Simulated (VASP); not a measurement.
Runs of VASP 6.6.1 on MgSe. The structure is that of space group I-4m2 (No. 119), or close to it. The cells are those of the table. 

```tsv
cell	k mesh	smearing	gap on the mesh (eV)	pressure (GPa)
a = 3.996, b = 3.996, c = 6.308 Å, 4 atoms	8 × 8 × 4	gaussian 0.02 eV	2.48	1.7
a = 3.996, b = 3.996, c = 6.175 Å, 4 atoms	6 × 6 × 4	gaussian 0.02 eV	2.63	3.0
a = 3.996, b = 3.996, c = 6.308 Å, 4 atoms	6 × 6 × 4	gaussian 0.02 eV	2.48	1.7
a = 3.996, b = 3.996, c = 6.175 Å, 4 atoms	4 × 4 × 4	gaussian 0.1 eV	2.63	(a)
```

Alike in all rows: task single point; level PBEsol; potentials or basis VASP PAW PBE potentials, release 64 (Mg, Se); no spin polarisation; cutoff (eV) 600.

Task: Estimate the missing entries.

Result: (a) 3.1.

Caveats: the PAW data sets were made with another functional, which shifts forces and pressure a little; the cell stands under pressure (at least some runs).

A k mesh can miss the band edges, and the runs leave out spin-orbit coupling on Se.

Run times: 4 timed runs behind this (PBEsol single point; inputs of 4 atoms) needed 25 to 55 s of wall time each, on one MPI rank of Intel Xeon Platinum 8488C (Sapphire Rapids). Launch command: `mpirun -np 1 vasp_std > vasp.out`. The hosts were shared with other jobs, which can slow a run.
